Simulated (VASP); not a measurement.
Input of a VASP 6.6.1 run:

File INCAR:

```
SYSTEM = GaAs
ALGO = Normal ; EDIFF = 1E-6
ENCUT = 500 ; GGA = PE
GGA_COMPAT = .False. ; ISIF = 2
ISMEAR = -1 ; LASPH = .True.
LCHARG = .False. ; LREAL = .False.
LWAVE = .False. ; NBANDS = 46
NELM = 120 ; PREC = Accurate
SIGMA = 0.1
```

Contents of KPOINTS:

```
k-points
0
Gamma
  3 3 6
  0 0 0
```

The input POSCAR:

```
GaAs
1.0
    0.0000000000      5.7501820000      5.7501820000
    5.7501820000      0.0000000000      5.7501820000
    2.8750910000      2.8750910000      0.0000000000
Ga As
4 4
Direct
    0.0115010000     -0.0032600000      0.0038850000
   -0.0020400000      0.4963040000     -0.0105720000
    0.4955400000      0.0020760000     -0.0053860000
    0.4963440000      0.5013200000      0.0022620000
    0.1257210000      0.1291080000      0.2362060000
    0.1208490000      0.6224790000      0.2471790000
    0.6092700000      0.1308570000      0.2461450000
    0.6252600000      0.6207970000      0.2518850000
```

Potentials or basis: VASP PAW PBE potentials, release 64 (Ga_d, As).

Launch:

```bash
$ cat potpaw_PBE.64/Ga_d/POTCAR potpaw_PBE.64/As/POTCAR > POTCAR
$ mpirun -np 1 vasp_std > vasp.out
```

(1) Predict the largest force.

(2) Estimate the pressure.

Answers

(1) 1.184 eV/Å.

(2) 0.4 GPa.

Caveat: forces of over 1 eV/Å act on the atoms, so gaps and moduli don't describe the material at rest.

Time and hardware: the PBE single point behind this (8 atoms in its input) took 3.1 min of wall time on one MPI rank of Intel Xeon Platinum 8559C (Emerald Rapids). The host was shared with other jobs.
